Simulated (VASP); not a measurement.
The system is Fe.

```
Fe
1.0
    -1.44300    1.44300    1.44300
     1.44300   -1.44300    1.44300
     1.44300    1.44300   -1.44300
Fe
1
Cartesian
  0.0000 0.0000 0.0000
```

Base run:

- Program: VASP 6.6.1
- Functional: PBE
- Dispersion: D3(BJ)
- Potentials or basis: VASP PAW PBE potentials, release 64 (Fe)
- Cutoff: 600 eV
- k mesh: 13 × 13 × 13
- Occupations: gaussian, width 0.1 eV
- Spin: collinear spin, ferromagnetic start
- Starting moments: [0.83] μB
- Fixed moment: 0.7 μB

Its results: pressure -28.7 GPa; site moments Fe +0.72 μB.

**Question.** The run is repeated on the same cell with these changes: fixed moment from 0.7 μB to 1.4 μB; moments at the start from [0.83] to [1.62]. What comes out?

**Answer.** Pressure -24.9 GPa; site moments Fe +1.42 μB.

Caveats: the cell stands under tension; the total moment is fixed, so each spin has its own Fermi level and the state may be an excited one.

Of two timed runs behind this (PBE+D3(BJ) single point), the shorter took 25 s of wall time and the longer 28 s, on one MPI rank of Intel Xeon 8481C. Launch command: `mpirun -np 1 vasp_std > vasp.out`. The hosts were shared with other jobs, which can slow a run.
